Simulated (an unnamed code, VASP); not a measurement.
**One calculation of BC5, two programs**

Contents of INCAR:

```
SYSTEM = BC5
ALGO = Normal ; EDIFF = 1E-6
ENCUT = 1300 ; GGA = PE
GGA_COMPAT = .False. ; ISIF = 2
ISMEAR = 0 ; LASPH = .True.
LCHARG = .False. ; LREAL = .False.
LWAVE = .False. ; NBANDS = 20
NELM = 120 ; PREC = Accurate
SIGMA = 0.1
```

KPOINTS

```
k-points
0
Gamma
  12 12 6
  0 0 0
```

POSCAR

```
BC5
1.0
    3.3488346686      0.0000000000      0.0000000000
   -1.6744173343      2.9001758961      0.0000000000
    0.0000000000      0.0000000000      6.8667887860
B C
1 5
Direct
    0.0000000000      0.0000000000      0.0000000000
    0.6666666667      0.3333333333      0.0000000000
    0.2404471248      0.0000000000      0.5000000000
    0.7595528752      0.7595528752      0.5000000000
    0.0000000000      0.2404471248      0.5000000000
    0.3333333333      0.6666666667      0.0000000000
```

Input for the unnamed code:

```yaml
crystal:
  lattice:
    - [3.3488346686, 0.0, 0.0]
    - [-1.6744173343, 2.9001758961, 0.0]
    - [0.0, 0.0, 6.866788786]
  atoms:
    - { symbol: B, position: [0.0, 0.0, 0.0] }
    - { symbol: C, position: [0.6666666667, 0.3333333333, 0.0] }
    - { symbol: C, position: [0.2404471248, 0.0, 0.5] }
    - { symbol: C, position: [0.7595528752, 0.7595528752, 0.5] }
    - { symbol: C, position: [0.0, 0.2404471248, 0.5] }
    - { symbol: C, position: [0.3333333333, 0.6666666667, 0.0] }
basis:
  ecutwfc: 420
kpoints:
  mp_grid: { grid: [12, 12, 6] }
  band_path:
    path:
      - [[0.0, 0.0, 0.0], [0.5, 0.0, 0.0], [0.33333333, 0.33333333, 0.0], [0.0, 0.0, 0.0], [0.0, 0.0, 0.5], [0.5, 0.0, 0.5], [0.33333333, 0.33333333, 0.5], [0.0, 0.0, 0.5]]
      - [[0.5, 0.0, 0.5], [0.5, 0.0, 0.0]]
      - [[0.33333333, 0.33333333, 0.5], [0.33333333, 0.33333333, 0.0]]
    npoints: 14
hamiltonian:
  xc: pbe
scf:
  occupations: { method: gaussian, width: 0.1 }
  n_extra_bands: 15
output:
  forces: true
  stress: true
  eigenvalues: true
  populations: true
  dos: { projected: true, de: 0.02, nscf_kmesh: { grid: [15, 15, 8] } }
  bader: true
```

Alike in both runs: task single point; functional PBE; k mesh 12 × 12 × 6; occupations gaussian, width 0.1 eV; no spin polarisation.

|  | VASP | unnamed code |
| --- | --- | --- |
| version | VASP 6.6.1 | unnamed code |
| potentials or method | VASP PAW PBE potentials, release 64 (B_h, C_h) | scalar-relativistic, plane waves, PAW |
| plane-wave cutoff (eV) | 1300 | 420 |
| valence electrons in the cell | 23 | 23 |

VASP gave:

- gap on the k mesh at the Fermi level (eV): none
- pressure (GPa): -0.1
- traceless stress, the component that is largest in VASP (GPa): 0.07
- rms of the force components (eV/Å): 0.003

Question: What did the unnamed code give for the same quantities?

Answer: gap on the k mesh at the Fermi level (eV): none; pressure (GPa): 0.0; traceless stress, the component that is largest in VASP (GPa): 0.04; rms of the force components (eV/Å): 0.000.

Atom by atom the forces differ by 0.003 eV/Å (rms over components). A gap of «none» marks a metal or a gap that the smearing closes.

How long it took:

- unnamed code: 63 s of wall time on 1 thread of an Arm Neoverse V2, started by `dft run input.yaml --threads 1 --pin off --max-ram 2560MiB --backend cpu --events-out ev --progress --plain --runs-dir out`.

Each run was timed once on a host shared with other jobs, which can slow it. A run may also have computed things that aren't shown. The unnamed code was a development build. These times show the scale of the cost.
